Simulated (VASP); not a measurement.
Write the native input for VASP 6.6.1 that does the following.

* Task: single point
* Functional: PBE
* Potentials or basis: VASP PAW PBE potentials, release 64 (Mg)
* Cutoff: 520 eV
* k mesh: 3 × 4 × 3
* Occupations: fermi-dirac, width 0.05 eV
* Spin: no spin polarisation
* Dipole correction: no
* Further INCAR settings: ALGO = Normal; EDIFF = 1e-06; NBANDS = 12

The structure of Mg lies in POSCAR:

```
Mg
1.0
    4.6939660000      2.8167780000     -0.0099770000
   -1.6328230000      2.9348470000     -0.0122620000
    0.0018550000     -0.0219190000      5.2868110000
Mg
4
Direct
    0.1913593060      0.5193317072      0.2386416381
    0.7186850703     -0.0268546452      0.1729558763
    0.3025687948      0.9991179322      0.7855007325
    0.8895289662      0.5332451748      0.6907077788
```

These files were run (other wordings do the same):

INCAR

```
SYSTEM = Mg
PREC = Accurate
ENCUT = 520
EDIFF = 1E-6
ISMEAR = -1
SIGMA = 0.05
LREAL = .False.
LASPH = .True.
NELM = 120
ALGO = Normal
ISIF = 2
LWAVE = .False.
LCHARG = .False.
GGA = PE
NBANDS = 12
GGA_COMPAT = .False.
```

KPOINTS

```
regular mesh
0
Gamma
  3 4 3
  0 0 0
```

Potentials or basis: VASP PAW PBE potentials, release 64 (Mg).

Run with:

```sh
$ cat potpaw_PBE.64/Mg/POTCAR > POTCAR
$ mpirun -np 1 vasp_std > vasp.out
```

It gave:

```json
{
  "Pressure": "0.0 GPa",
  "Largest force": "1.166 eV/Å",
  "Band gap on the k mesh": "zero (bands 4 and 5 overlap by 2.10 eV)"
}
```

Caveat: the k points lie up to 0.47 Å⁻¹ apart, too coarse for converged energies and pressures of a metal; forces of over 1 eV/Å act on the atoms, so gaps and moduli don't describe the material at rest.

It took 36 s on 1 thread of Intel(R) Xeon(R) Processor (Emerald Rapids), on a shared host, peak memory 0.2 GiB.
